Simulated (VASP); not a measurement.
A run of VASP 6.6.1:

INCAR

```
PREC = Accurate
ENCUT = 500
EDIFF = 1E-7
ISMEAR = -1
SIGMA = 0.02
LREAL = F
LASPH = T
NELM = 120
ALGO = Normal
ISIF = 3
LWAVE = F
LCHARG = F
LDIPOL = T
IDIPOL = 3
DIPOL = 0.5 0.5 0.298
GGA = PS
IBRION = 2
NSW = 80
EDIFFG = -0.005
GGA_COMPAT = F
NELMIN = 4
NELMDL = -8
LATTICE_CONSTRAINTS = .TRUE. .TRUE. .FALSE.
```

Contents of KPOINTS:

```
Automatic mesh
0
Gamma
  12 12 1
```

File POSCAR:

```
RuBr2
1.0
    3.7782274125      0.0000000000      0.0000000000
   -1.8891137062      3.2720409205      0.0000000000
    0.0000000000      0.0000000000     30.2001116944
Ru Br
1 2
Direct
    0.0000000000      0.0000000000      0.2980121428
    0.3333333333      0.6666666667      0.3414446077
    0.6666666667      0.3333333333      0.2545796780
```

Potentials or basis: VASP PAW PBE potentials, release 64 (Ru_pv, Br).

Command:

```sh
$ cat potpaw_PBE.64/Ru_pv/POTCAR potpaw_PBE.64/Br/POTCAR > POTCAR
$ mpirun -np 1 vasp_std > vasp.out
```

Hardware: 1 thread of Intel(R) Xeon(R) Platinum 8488C (Sapphire Rapids) (shared host).

**Question.** How long does it take, and how much memory?

**Answer.** Wall time 9.3 min on 1 thread of Intel(R) Xeon(R) Platinum 8488C (Sapphire Rapids) (shared host), peak memory 0.53 GiB. Counts: scf iterations 109, k points 19, ion steps 9.
